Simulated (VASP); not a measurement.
**NiN2: single point with PBE**

NiN2:

```
Ni N
1.0
    -1.68283    1.68283    2.23189
     1.68283   -1.68283    2.23189
     1.68283    1.68283   -2.23189
Ni N
1 2
Direct
  0.00000 0.00000 0.00000
  0.75000 0.25000 0.50000
  0.25000 0.75000 0.50000
```

```json
{
 "Program": "VASP 6.6.1",
 "Task": "single point",
 "Functional": "PBE",
 "Potentials or basis": "VASP PAW PBE potentials, release 64 (Ni, N)",
 "Cutoff": "520 eV",
 "k mesh": "20 × 20 × 20",
 "Occupations": "gaussian, width 0.1 eV",
 "Spin": "no spin polarisation"
}
```

The pressure is 0.2 GPa. The band gap on the k mesh is zero (bands 10 and 11 overlap by 1.58 eV).

Stress tensor (GPa, compression positive):
```
 0.30  0.00  0.00
 0.00  0.30  0.00
 0.00  0.00 -0.13
```

Levels at points of the mesh, in eV from the Fermi level:
```csv
k point,band 7,band 8,band 9,band 10,band 11,band 12,band 13,band 14
"(0.00, 0.00, 0.00)",-2.58,-0.05,-0.05,1.00,1.34,1.56,1.56,10.08
"(0.50, 0.00, 0.00)",-2.51,-2.51,-2.48,-1.99,-0.56,1.55,1.58,12.08
"(0.50, 0.50, 0.00)",-3.15,-2.40,-2.11,-1.10,1.86,2.51,3.13,8.94
"(0.50, 0.50, 0.50)",-3.46,-2.41,-1.93,-1.08,2.67,2.69,2.69,8.13
```

It took 2.6 min on 1 thread of Intel(R) Xeon(R) 6975P-C (Granite Rapids) (shared host), peak memory 0.35 GiB.

Caveat: the run has no spin polarisation. With open d or f shells a metallic result of PBE can be an artefact of self-interaction; +U or a hybrid may open a gap.
